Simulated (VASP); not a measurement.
Set up this calculation in VASP 6.6.1, as the native input.

| Item | Value |
| --- | --- |
| Task | single point |
| Functional | PBE |
| Potentials or basis | VASP PAW PBE potentials, release 64 (K_sv, Cd, Se, F) |
| Cutoff | 520 eV |
| k mesh | 3 × 3 × 2 |
| Occupations | fermi-dirac, width 0.05 eV |
| Spin | no spin polarisation |
| Dipole correction | no |
| Further INCAR settings | ALGO = Normal; EDIFF = 1e-06; NBANDS = 53 |

The structure of K2CdSe2F6 lies in POSCAR:

```
K2CdSe2F6
1.0
    5.7768330000      0.0081830000     -0.0739240000
   -2.8813300000      5.1145620000      0.0582320000
   -0.0866760000     -3.3852040000      6.5464890000
K Cd Se F
2 1 2 6
Direct
    0.7875598819      0.6519524499      0.4343158725
    0.1993588123      0.3495540667      0.5808637528
   -0.0085513267      0.9723767546      0.9913943808
    0.6391353890      0.3115192041      0.9452418019
    0.3499417237      0.7246014894      0.0954922704
    0.7919704883      0.0182983537      0.7076775164
    0.8288848499      0.4865649660      0.6398209533
    0.2029160029     -0.1267659116      0.7101652802
    0.2806722194      1.1112367847      0.3108779183
    0.8733730219      1.0784085219      0.3331864366
    0.2569532228      0.4235194691      0.2970084612
```

The input as run:

INCAR

```
SYSTEM = K2CdSe2F6
PREC = Accurate
ENCUT = 520
EDIFF = 1E-6
ISMEAR = -1
SIGMA = 0.05
LREAL = .False.
LASPH = .True.
NELM = 120
ALGO = Normal
ISIF = 2
LWAVE = .False.
LCHARG = .True.
GGA = PE
LELF = .True.
LVHAR = .True.
NBANDS = 53
GGA_COMPAT = .False.
```

KPOINTS

```
Automatic mesh
0
Gamma
  3 3 2
  0 0 0
```

Potentials or basis: VASP PAW PBE potentials, release 64 (K_sv, Cd, Se, F).

Run with:

```bash
$ cat potpaw_PBE.64/K_sv/POTCAR potpaw_PBE.64/Cd/POTCAR potpaw_PBE.64/Se/POTCAR potpaw_PBE.64/F/POTCAR > POTCAR
$ mpirun -np 1 vasp_std > vasp.out
```

Results of the run:

```yaml
Pressure: 3.8 GPa
Largest_force: 5.659 eV/Å
Band_gap_on_the_k_mesh: zero (bands 42 and 43 overlap by 0.09 eV)
```

Caveat: the k points lie up to 0.48 Å⁻¹ apart; forces of over 1 eV/Å act on the atoms, so gaps and moduli don't describe the material at rest.

It took 6.3 min on 1 thread of Intel Xeon 8259CL, on a shared host, peak memory 0.4 GiB.
